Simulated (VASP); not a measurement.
Set up this calculation in VASP 6.6.1, as the native input.

```
Task                   : single point
Functional             : RPBE
Potentials or basis    : VASP PAW PBE potentials, release 64 (Ge_d)
Cutoff                 : 500 eV
k mesh                 : 10 × 10 × 10
Occupations            : gaussian, width 0.01 eV
Spin                   : no spin polarisation
Dipole correction      : no
Further INCAR settings : ALGO = Normal; EDIFF = 1e-06; NBANDS = 21
```

The structure of Ge lies in POSCAR:

```
Ge
1.0
    0.0000000000      2.9081508007      2.9081508007
    2.9081508007      0.0000000000      2.9081508007
    2.9081508007      2.9081508007      0.0000000000
Ge
2
Direct
    0.5000000000      0.5000000000      0.5000000000
    0.7500000000      0.7500000000      0.7500000000
```

The input as run:

INCAR

```
SYSTEM = Ge
PREC = Accurate
ENCUT = 500
EDIFF = 1E-6
ISMEAR = 0
SIGMA = 0.01
LREAL = .FALSE.
LASPH = .TRUE.
NELM = 120
ALGO = Normal
ISIF = 2
LWAVE = .FALSE.
LCHARG = .FALSE.
GGA = RP
NBANDS = 21
GGA_COMPAT = .FALSE.
```

KPOINTS

```
regular mesh
0
G
  10 10 10
  0 0 0
```

Potentials or basis: VASP PAW PBE potentials, release 64 (Ge_d).

Launch:

```sh
$ cat potpaw_PBE.64/Ge_d/POTCAR > POTCAR
$ mpirun -np 1 vasp_std > vasp.out
```

Results of the run:

| Item | Value |
| --- | --- |
| Pressure | -0.2 GPa |
| Band gap on the k mesh | zero (filled and empty bands touch) |

Caveat: semilocal functionals underestimate gaps, and a narrow one can read as zero; the PAW data sets were made with another functional, which shifts forces and pressure a little.

Run time: 37 s on 1 thread of Intel(R) Xeon(R) Processor (Emerald Rapids), on a shared host, peak memory 0.18 GiB.
